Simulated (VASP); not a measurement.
Runs of VASP 6.6.1 on Hg. The structure is that of space group Fd-3m (No. 227), or close to it. The cells are those of the table. 

| cell | gap on the mesh (eV) | pressure (GPa) |
| --- | --- | --- |
| a = 5.384 Å, angles 60.0°, 2 atoms | 0.34 | 0.0 |
| a = 5.430 Å, angles 60.0°, 2 atoms | (a) | 0.0 |
| a = 5.338 Å, angles 60.0°, 2 atoms | - | 0.1 |
| a = 5.519 Å, angles 60.0°, 2 atoms | (b) | -0.1 |
| a = 5.475 Å, angles 60.0°, 2 atoms | 0.66 | -0.1 |

Alike in all rows: task single point; level PBE; potentials or basis VASP PAW PBE potentials, release 64 (Hg); no spin polarisation; k mesh 10 × 10 × 10; cutoff (eV) 520; smearing fermi-dirac 0.03 eV.

**Question.** Fill in the values left out.

**Answer.** (a) 0.50; (b) 0.81.

Caveats: spin-orbit coupling is left out, which moves the levels of the heavy elements.

A k mesh can miss the band edges, and the runs leave out spin-orbit coupling on Hg.

Run times: 5 timed runs behind this (PBE single point; inputs of 2 atoms) needed 52 to 69 s of wall time each (median 53 s), on one MPI rank of Intel Xeon Platinum 8488C (Sapphire Rapids). Launch command: `mpirun -np 1 vasp_std > vasp.out`. The hosts were shared, so the times are rough.
